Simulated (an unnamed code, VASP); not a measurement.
I: VASP beside the unnamed code

```
I
1.0
     3.90977   -2.34543    0.00000
     3.90977    2.34543    0.00000
     0.00000    0.00000    9.96174
I
4
Direct
  0.84527 0.15473 0.88001
  0.34527 0.65473 0.61999
  0.15473 0.84527 0.11999
  0.65473 0.34527 0.38001
```

Alike in both runs: task single point; functional r2SCAN; k mesh 6 × 6 × 2; no spin polarisation.

|  | VASP | unnamed code |
| --- | --- | --- |
| version | VASP 6.6.1 | unnamed code |
| potentials or method | VASP PAW PBE potentials, release 64 (I) | plane waves, PAW |
| plane-wave cutoff (eV) | 520 | 500 |
| occupations | gaussian, width 0.01 eV | fixed |
| valence electrons in the cell | 28 | 68 |

|  | VASP | unnamed code | unnamed code less VASP |
| --- | --- | --- | --- |
| gap on the k mesh at the Fermi level (eV) | 1.17 | 1.18 | +0.011 |
| pressure (GPa) | -0.7 | -0.7 | +0.04 |
| traceless stress, the component that is largest in VASP (GPa) | -0.59 | -0.57 | +0.023 |
| rms of the force components (eV/Å) | 0.099 | 0.097 | -0.0013 |

VASP's potentials were made for PBE, not for r2SCAN. Atom by atom the forces differ by 0.002 eV/Å (rms over components). VASP's potentials hold 28 valence electrons a cell and the unnamed code's 68, so a difference there can come from the potentials and not from the codes.

Neither program's run includes spin-orbit coupling.

Cost of the runs:

- unnamed code: 21 s of wall time on 2 threads of an Arm Neoverse N1, started by `dft run input.yaml --threads 2 --pin off --max-ram 3686MiB --backend cpu --events-out ev --progress --plain --runs-dir out`.

Each run was timed once on a shared host, so it is rough. A run may also have computed things that aren't shown. The unnamed code was a development build. These times show the scale of the cost.
